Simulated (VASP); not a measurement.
# Hf in VASP: further runs

Hf is run at these levels: PBEsol; tasks: single point.

Program: VASP 6.6.1. These are calculated values, not measurements. Logs are shortened: lines on timing, memory, paths and dates and some standing lists are left out, and cuts for length are marked.

## Step 1: The cell of the first run

The typed cell holds 4 atoms: a = 4.971 Å, b = 4.971 Å, c = 5.504 Å, α = 90.00°, β = 90.00°, γ = 120.00°.

## Step 2: Single point, PBEsol

The input, INCAR:

```
SYSTEM = Hf
  ALGO = Normal
  EDIFF = 1E-6
  ENCUT = 520
  GGA = PS
  ISIF = 2
  ISMEAR = 0
  LASPH = .True.
  LCHARG = .True.
  LELF = .True.
  LREAL = .False.
  LVHAR = .True.
  LWAVE = .False.
  NBANDS = 28
  NELM = 100
  PREC = Accurate
  SIGMA = 0.1
```

The input, KPOINTS:

```
k-points
0
Gamma
  6 6 4
  0 0 0
```

The input, POSCAR:

```
Hf
1.0
    4.9706213957      0.0000000000      0.0000000000
   -2.4853106979      4.3046844012      0.0000000000
    0.0000000000      0.0000000000      5.5043195648
Hf
4
Direct
    0.6666666667      0.3333333333     -0.0001213982
    0.3333333333      0.6666666667      0.4998786018
    0.6666666667      0.3333333333      0.5001213982
    0.3333333333      0.6666666667      1.0001213982
```

Potentials or basis: VASP PAW PBE potentials, release 64 (Hf_pv).

On the command line:

```console
cat potpaw_PBE.64/Hf_pv/POTCAR > POTCAR
mpirun -np 1 vasp_std > vasp.out
```

OUTCAR:

```text
SYSTEM = Hf
   EDIFF = 1E-6
   ENCUT = 520
   GGA = PS
   ISIF = 2
   ISMEAR = 0
   LASPH = .True.
   LREAL = .False.
   NELM = 100
   PREC = Accurate

 ion  position               nearest neighbor table
   1  0.667  0.333  1.000-   3 2.75   3 2.75   4 2.87   4 2.87   4 2.87
   2  0.333  0.667  0.500-   4 2.75   4 2.75   3 2.87   3 2.87   3 2.87
   3  0.667  0.333  0.500-   1 2.75   1 2.75   2 2.87   2 2.87   2 2.87
   4  0.333  0.667  0.000-   2 2.75   2 2.75   1 2.87   1 2.87   1 2.87

  LATTYP: Found a hexagonal cell.
 ALAT       =     4.9706213957
 C/A-ratio  =     1.1073705130

  Lattice vectors:

 A1 = (   4.9706213957,   0.0000000000,   0.0000000000)
 A2 = (  -2.4853106979,   4.3046844012,   0.0000000000)
 A3 = (   0.0000000000,   0.0000000000,   5.5043195648)

Analysis of symmetry for initial positions (statically):
=====================================================================
 Subroutine PRICEL returns:
 Original cell was already a primitive cell.

 Routine SETGRP: Setting up the symmetry group for a
 hexagonal supercell.

 Subroutine GETGRP returns: Found 24 space group operations
 (whereof 12 operations were pure point group operations)
 out of a pool of 24 trial point group operations.

The static configuration has the point symmetry D_3d.
 The point group associated with its full space group is D_6h.

Analysis of symmetry for dynamics (positions and initial velocities):
=====================================================================
 Subroutine PRICEL returns:
 Original cell was already a primitive cell.

 Routine SETGRP: Setting up the symmetry group for a
 hexagonal supercell.

 Subroutine GETGRP returns: Found 24 space group operations
 (whereof 12 operations were pure point group operations)
 out of a pool of 24 trial point group operations.

The dynamic configuration has the point symmetry D_3d.
 The point group associated with its full space group is D_6h.

 Subroutine INISYM returns: Found 24 space group operations
 (whereof 12 operations are pure point group operations),
 and found     1 'primitive' translations

----------------------------------------------------------------------------------------

                                     Primitive cell

  volume of cell :     117.7757

  direct lattice vectors                    reciprocal lattice vectors
     4.970621396  0.000000000  0.000000000     0.201182090  0.116152534  0.000000000
    -2.485310698  4.304684401  0.000000000     0.000000000  0.232305067  0.000000000
     0.000000000  0.000000000  5.504319565     0.000000000  0.000000000  0.181675498

  length of vectors
     4.970621396  4.970621396  5.504319565     0.232305067  0.232305067  0.181675498

  position of ions in fractional coordinates (direct lattice)
     0.666666667  0.333333333  0.999878602
     0.333333333  0.666666667  0.499878602
     0.666666667  0.333333333  0.500121398
     0.333333333  0.666666667  0.000121398

  ion indices of the primitive-cell ions
   primitive index   ion index
                 1           1
                 2           2
                 3           3
                 4           4

----------------------------------------------------------------------------------------

 KPOINTS: k-points

Automatic generation of k-mesh.
 Grid dimensions read from file:
 generate k-points for:    6    6    4

 Generating k-lattice:

  Cartesian coordinates                     Fractional coordinates (reciprocal lattice)
     0.033530348  0.019358756  0.000000000     0.166666667 -0.000000000  0.000000000
     0.000000000  0.038717511  0.000000000     0.000000000  0.166666667  0.000000000
     0.000000000  0.000000000  0.045418875     0.000000000  0.000000000  0.250000000

  Length of vectors
     0.038717511  0.038717511  0.045418875

  Shift w.r.t. Gamma in fractional coordinates (k-lattice)
     0.000000000  0.000000000  0.000000000

 Subroutine IBZKPT returns following result:
 ===========================================

 Found     21 irreducible k-points:

 Following reciprocal coordinates:
            Coordinates               Weight
  0.000000  0.000000  0.000000      1.000000
  0.166667  0.000000  0.000000      6.000000
  0.333333  0.000000  0.000000      6.000000
  0.500000  0.000000  0.000000      3.000000
  0.166667  0.166667  0.000000      6.000000
  0.333333  0.166667  0.000000     12.000000
[... 13 lines left out ...]
  0.333333  0.166667  0.500000     12.000000
  0.333333  0.333333  0.500000      2.000000
   k-points           NKPTS =     21   k-points in BZ     NKDIM =     21   number of bands    NBANDS=     28
   number of dos      NEDOS =    301   number of ions     NIONS =      4
   total plane-waves  NPLWV =  67200
   dimension x,y,z NGX =    40 NGY =   40 NGZ =   42
   dimension x,y,z NGXF=    80 NGYF=   80 NGZF=   84
   ions per type =               4
   NGX,Y,Z   is equivalent  to a cutoff of  13.38, 13.38, 12.69 a.u.
   NGXF,Y,Z  is equivalent  to a cutoff of  26.76, 26.76, 25.37 a.u.
 SYSTEM =  Hf
   PREC   = accura    normal or accurate (medium, high low for compatibility)
   ISTART =      0    job   : 0-new  1-cont  2-samecut
   ICHARG =      2    charge: 1-file 2-atom 10-const
   ISPIN  =      1    spin polarized calculation?
   LNONCOLLINEAR =      F non collinear calculations
   LSORBIT =      F    spin-orbit coupling
   LASPH  =      T    aspherical Exc in radial PAW
   ENCUT  =  520.0 eV  38.22 Ry    6.18 a.u.   9.24  9.24 10.23*2*pi/ulx,y,z
   NELM   =    100;   NELMIN=  2; NELMDL= -5     # of ELM steps
   EDIFF  = 0.1E-05   stopping-criterion for ELM
   LREAL  =      F    real-space projection
   EDIFFG = 0.1E-04   stopping-criterion for IOM
   NSW    =      0    number of steps for IOM
   IBRION =     -1    ionic relax: 0-MD 1-quasi-New 2-CG
   NFREE  =      0    steps in history (QN), initial steepest desc. (CG)
   ISIF   =      2    stress and relaxation
   ISYM   =      2    0-nonsym 1-usesym 2-fastsym
   POTIM  = 0.5000    time-step for ionic-motion
   TEBEG  =    0.0;   TEEND  =   0.0 temperature during run
   PSTRESS=    0.0 pullay stress
   NELECT =      40.0000    total number of electrons
   NUPDOWN=      -1.0000    fix difference up-down
   EMIN   =  10.00;   EMAX   =-10.00  energy-range for DOS
   EFERMI =   0.00;   METHOD = LEGACY
   ISMEAR =     0;   SIGMA  =   0.10  broadening in eV -4-tet -1-fermi 0-gaus
   EFERMI_NEDOS =   21; number of points for ismear=-14 and -15
   IALGO  =     38    algorithm
   IMIX   =      4    mixing-type and parameters
     AMIX     =   0.40;   BMIX     =  1.00
     AMIX_MAG =   1.60;   BMIX_MAG =  1.00
  volume/ion in A,a.u.               =      29.44       198.70
  Fermi-wavevector in a.u.,A,eV,Ry     =   1.142202  2.158449 17.750509  1.304626
  Thomas-Fermi vector in A             =   2.278901
   LORBIT       =      0    0 simple, 1 ext, 2 COOP (PROOUT), +10 PAW based schemes
   GGA     = PS    functional components
   LHFCALC =     F    Hartree Fock is set to
   AEXX    =    0.0000 exact exchange contribution
   IVDW    =     0    specifies the selected vdW correction
   LEPSILON=     F    determine dielectric tensor
   LRPA    =     F    only Hartree local field effects (RPA)
 non-spin polarized calculation
 Gauss-broadening in eV      SIGMA  =   0.10
  energy-cutoff  :      520.00
  volume of cell :      117.78
 maximum number of plane-waves:      3182
 NGX is ok and might be reduce to    40
   NGX = 19   NGY = 19   NGZ = 21

 number of electron      39.9999998 magnetization

 Free energy of the ion-electron system (eV)
  ---------------------------------------------------
  ext. energy  EPLUGINS =         0.00000000
  ---------------------------------------------------
  free energy    TOTEN  =       -34.88726072 eV

  energy without entropy =      -34.85844426  energy(sigma->0) =      -34.87285249

 E-fermi :   2.3185     XC(G=0):  -9.8334

 val. band max:        2.2607980122   @ k =   0.5000   0.0000   0.0000
 cond. band min:       2.3452249292   @ k =   0.3333   0.1667   0.2500
 fundamental gap:      0.0844269170
 Fermi energy:         2.3184543601

 k-point     1 :       0.0000    0.0000    0.0000
  band No.  band energies     occupation
      1     -28.7441      2.00000
      2     -28.5254      2.00000
      3     -28.4412      2.00000
      4     -28.4412      2.00000
      5     -28.2488      2.00000
      6     -28.2488      2.00000
[... 20 lines left out ...]
     27       4.6271      0.00000
     28       4.6606      0.00000

 k-point     2 :       0.1667    0.0000    0.0000
  band No.  band energies     occupation
      1     -28.7313      2.00000
      2     -28.5385      2.00000
      3     -28.4562      2.00000
      4     -28.4083      2.00000
      5     -28.2624      2.00000
      6     -28.2172      2.00000
[... 20 lines left out ...]
     27       5.0072      0.00000
     28       5.2495      0.00000

 k-point     3 :       0.3333    0.0000    0.0000
  band No.  band energies     occupation
      1     -28.6983      2.00000
      2     -28.5721      2.00000
      3     -28.4844      2.00000
      4     -28.3281      2.00000
      5     -28.2881      2.00000
      6     -28.1400      2.00000
[... 20 lines left out ...]
     27       5.2252      0.00000
     28       6.6918      0.00000

 k-point     4 :       0.5000    0.0000    0.0000
  band No.  band energies     occupation
      1     -28.6718      2.00000
      2     -28.5990      2.00000
      3     -28.4976      2.00000
      4     -28.3002      2.00000
      5     -28.2741      2.00000
      6     -28.0877      2.00000
[... 20 lines left out ...]
     27       4.9265      0.00000
     28       6.1450      0.00000

 k-point     5 :       0.1667    0.1667    0.0000
  band No.  band energies     occupation
      1     -28.7080      2.00000
      2     -28.5623      2.00000
      3     -28.4829      2.00000
      4     -28.3423      2.00000
      5     -28.2867      2.00000
      6     -28.1542      2.00000
[... 20 lines left out ...]
     27       5.6199      0.00000
     28       6.1886      0.00000

 k-point     6 :       0.3333    0.1667    0.0000
  band No.  band energies     occupation
      1     -28.6718      2.00000
      2     -28.5990      2.00000
      3     -28.5100      2.00000
      4     -28.3114      2.00000
      5     -28.2418      2.00000
      6     -28.0585      2.00000
[... 370 lines left out ...]
      5     -27.9867      2.00000
      6     -27.9867      2.00000
[... 20 lines left out ...]
     27       5.2815      0.00000
     28       5.2822      0.00000

 k-point    19 :       0.1667    0.1667    0.5000
  band No.  band energies     occupation
      1     -28.3859      2.00000
      2     -28.3859      2.00000
      3     -28.2498      2.00000
      4     -28.2498      2.00000
      5     -28.0152      2.00000
      6     -28.0152      2.00000
[... 20 lines left out ...]
     27       4.9127      0.00000
     28       4.9127      0.00000

 k-point    20 :       0.3333    0.1667    0.5000
  band No.  band energies     occupation
      1     -28.4118      2.00000
      2     -28.4118      2.00000
      3     -28.1526      2.00000
      4     -28.1526      2.00000
      5     -27.9873      2.00000
      6     -27.9873      2.00000
[... 20 lines left out ...]
     27       5.1769      0.00000
     28       5.1773      0.00000

 k-point    21 :       0.3333    0.3333    0.5000
  band No.  band energies     occupation
      1     -28.4280      2.00000
      2     -28.4280      2.00000
      3     -28.0191      2.00000
      4     -28.0191      2.00000
      5     -28.0186      2.00000
      6     -28.0186      2.00000
[... 20 lines left out ...]
     27       4.8455      0.00000
     28       4.8455      0.00000

------------------------ aborting loop because EDIFF is reached ----------------------------------------

  FORCE on cell =-STRESS in cart. coord.  units (eV):
  Direction    XX          YY          ZZ          XY          YZ          ZX
  --------------------------------------------------------------------------------------
  -------------------------------------------------------------------------------------
  Total       -0.0952931     -0.0952931     -0.3586781      0.0000000     -0.0000000      0.0000000
  in kB       -1.2963330     -1.2963330     -4.8793255      0.0000000     -0.0000000      0.0000000
  external PRESSURE =      -2.4906638 kB  Pullay stress =       0.0000000 kB

 VOLUME and BASIS-vectors are now :
 -----------------------------------------------------------------------------
  energy-cutoff  :      520.00
  volume of cell :      117.78
      direct lattice vectors                 reciprocal lattice vectors
     4.970621396  0.000000000  0.000000000     0.201182090  0.116152534  0.000000000
    -2.485310698  4.304684401  0.000000000     0.000000000  0.232305067  0.000000000
     0.000000000  0.000000000  5.504319565     0.000000000  0.000000000  0.181675498

 POSITION                                       TOTAL-FORCE (eV/Angst)
 -----------------------------------------------------------------------------------
      2.48531      1.43489      5.50365         0.000000     -0.000000      0.019100
     -0.00000      2.86979      2.75149        -0.000000      0.000000      0.019100
      2.48531      1.43489      2.75283         0.000000      0.000000     -0.019100
     -0.00000      2.86979      0.00067        -0.000000      0.000000     -0.019100
 -----------------------------------------------------------------------------------
    total drift:                                0.000000      0.000000     -0.000000

  FREE ENERGIE OF THE ION-ELECTRON SYSTEM (eV)
  ---------------------------------------------------
  free  energy   TOTEN  =       -34.8872607155 eV

  energy  without entropy=      -34.8584442637  energy(sigma->0) =      -34.87285249
```

Run time: 72 s. Hardware: 1 thread of Intel Xeon Platinum 8259CL at 2.50GHz (Skylake/Cascade Lake), shared host; peak memory 0.25 GiB.

What came out:

```
Free energy            : -34.8873 eV
Pressure               : -0.2 GPa
Largest force          : 0.019 eV/Å
Band gap on the k mesh : zero (bands 20 and 21 overlap by 0.79 eV)
```

Forces on the atoms (eV/Å):
```
Hf   0.000  0.000  0.019
Hf   0.000  0.000  0.019
Hf   0.000  0.000 -0.019
Hf   0.000  0.000 -0.019
```

Stress tensor (GPa, compression positive):
```
-0.13  0.00  0.00
 0.00 -0.13  0.00
 0.00  0.00 -0.49
```

Caveat: the PAW data sets were made with another functional, which shifts forces and pressure a little; spin-orbit coupling is left out, which moves the levels of the heavy elements.

## Step 3: Single point, PBEsol

The input, INCAR:

```
SYSTEM = Hf
ALGO = Normal ; EDIFF = 1E-6
ENCUT = 520 ; GGA = PS
ISIF = 2 ; ISMEAR = 0
LASPH = .True. ; LCHARG = .False.
LREAL = .False. ; LWAVE = .False.
NBANDS = 28 ; NELM = 60
PREC = Accurate ; SIGMA = 0.1
```

The input, KPOINTS:

```
k-points
0
Gamma
  12 12 8
  0 0 0
```

The input, POSCAR:

```
Hf
1.0
    4.9828504406      0.0000000000      0.0000000000
   -2.4914252203      4.3152750648      0.0000000000
    0.0000000000      0.0000000000      5.4873506088
Hf
4
Direct
    0.6666666667      0.3333333333      0.0000045998
    0.3333333333      0.6666666667      0.5000045998
    0.6666666667      0.3333333333      0.4999954002
    0.3333333333      0.6666666667      0.9999954002
```

Potentials or basis: VASP PAW PBE potentials, release 64 (Hf_pv).

On the command line:

```console
cat potpaw_PBE.64/Hf_pv/POTCAR > POTCAR
mpirun -np 1 vasp_std > vasp.out
```

OUTCAR:

```text
SYSTEM = Hf
   EDIFF = 1E-6
   ENCUT = 520
   GGA = PS
   ISIF = 2
   ISMEAR = 0
   LASPH = .True.
   LREAL = .False.
   NELM = 60
   PREC = Accurate

 ion  position               nearest neighbor table
   1  0.667  0.333  0.000-   3 2.74   3 2.74   4 2.88   4 2.88   4 2.88
   2  0.333  0.667  0.500-   4 2.74   4 2.74   3 2.88   3 2.88   3 2.88
   3  0.667  0.333  0.500-   1 2.74   1 2.74   2 2.88   2 2.88   2 2.88
   4  0.333  0.667  1.000-   2 2.74   2 2.74   1 2.88   1 2.88   1 2.88

  LATTYP: Found a hexagonal cell.
 ALAT       =     4.9828504406
 C/A-ratio  =     1.1012473030

  Lattice vectors:

 A1 = (   4.9828504406,   0.0000000000,   0.0000000000)
 A2 = (  -2.4914252203,   4.3152750648,   0.0000000000)
 A3 = (   0.0000000000,   0.0000000000,   5.4873506088)

Analysis of symmetry for initial positions (statically):
=====================================================================
 Subroutine PRICEL returns:
 Original cell was already a primitive cell.

 Routine SETGRP: Setting up the symmetry group for a
 hexagonal supercell.

[... 172 lines left out ...]

 E-fermi :   2.3308     XC(G=0):  -9.8237

 val. band max:        2.3286288674   @ k =   0.3333   0.1667   0.2500
 cond. band min:       2.3323933524   @ k =   0.0833   0.0833   0.1250
 fundamental gap:      0.0037644850
 Fermi energy:         2.3308152447

 k-point     1 :       0.0000    0.0000    0.0000
  band No.  band energies     occupation
      1     -28.8154      2.00000
      2     -28.6018      2.00000
      3     -28.4433      2.00000
      4     -28.4433      2.00000
      5     -28.2453      2.00000
      6     -28.2453      2.00000
[... 733 lines left out ...]
     27       5.1912      0.00000
     28       6.2543      0.00000

 [... further k-points ...]

------------------------ aborting loop because EDIFF is reached ----------------------------------------

  FORCE on cell =-STRESS in cart. coord.  units (eV):
  Direction    XX          YY          ZZ          XY          YZ          ZX
  --------------------------------------------------------------------------------------
  -------------------------------------------------------------------------------------
  Total       -0.2157446     -0.2157446     -0.2812339      0.0000000      0.0000000      0.0000000
  in kB       -2.9295539     -2.9295539     -3.8188200      0.0000000      0.0000000      0.0000000
  external PRESSURE =      -3.2259759 kB  Pullay stress =       0.0000000 kB

 VOLUME and BASIS-vectors are now :
 -----------------------------------------------------------------------------
  energy-cutoff  :      520.00
  volume of cell :      117.99
      direct lattice vectors                 reciprocal lattice vectors
     4.982850441  0.000000000  0.000000000     0.200688343  0.115867469  0.000000000
    -2.491425220  4.315275065  0.000000000     0.000000000  0.231734938  0.000000000
     0.000000000  0.000000000  5.487350609     0.000000000  0.000000000  0.182237307

 POSITION                                       TOTAL-FORCE (eV/Angst)
 -----------------------------------------------------------------------------------
      2.49143      1.43843      0.00003        -0.000000     -0.000000     -0.000716
     -0.00000      2.87685      2.74370         0.000000      0.000000     -0.000716
      2.49143      1.43843      2.74365        -0.000000     -0.000000      0.000716
     -0.00000      2.87685      5.48733         0.000000      0.000000      0.000716
 -----------------------------------------------------------------------------------
    total drift:                                0.000000      0.000000     -0.000000

  FREE ENERGIE OF THE ION-ELECTRON SYSTEM (eV)
  ---------------------------------------------------
  free  energy   TOTEN  =       -34.8489251414 eV

  energy  without entropy=      -34.8119466623  energy(sigma->0) =      -34.83043590
```

stdout:

```text
POSCAR found type information on POSCAR Hf
 POSCAR found :  1 types and       4 ions
 scaLAPACK will be used
 -----------------------------------------------------------------------------
|                                                                             |
|                                                                             |
|     You enforced a specific xc type in the INCAR file but a different       |
|     I HOPE YOU KNOW WHAT YOU ARE DOING!                                     |
|                                                                             |
 -----------------------------------------------------------------------------

 LDA part: xc-table for (Slater+PW92), standard interpolation
 POSCAR, INCAR and KPOINTS ok, starting setup
 FFT: planning ... GRIDC
 FFT: planning ... GRID_SOFT
 FFT: planning ... GRID
 WAVECAR not read
 entering main loop
```

It took 3.8 min on 1 thread of Intel Xeon Platinum 8259CL at 2.50GHz (Skylake/Cascade Lake), shared host; peak memory 0.39 GiB.

What came out:

```yaml
Free_energy: -34.8489 eV
Pressure: -0.3 GPa
Band_gap_on_the_k_mesh: zero (bands 20 and 21 overlap by 0.85 eV)
```

Stress tensor (GPa, compression positive):
```
-0.29  0.00  0.00
 0.00 -0.29  0.00
 0.00  0.00 -0.38
```

Caveat: the PAW data sets were made with another functional, which shifts forces and pressure a little; spin-orbit coupling is left out, which moves the levels of the heavy elements.

The gap in the log of VASP goes by the Fermi energy; the results here count the filled bands.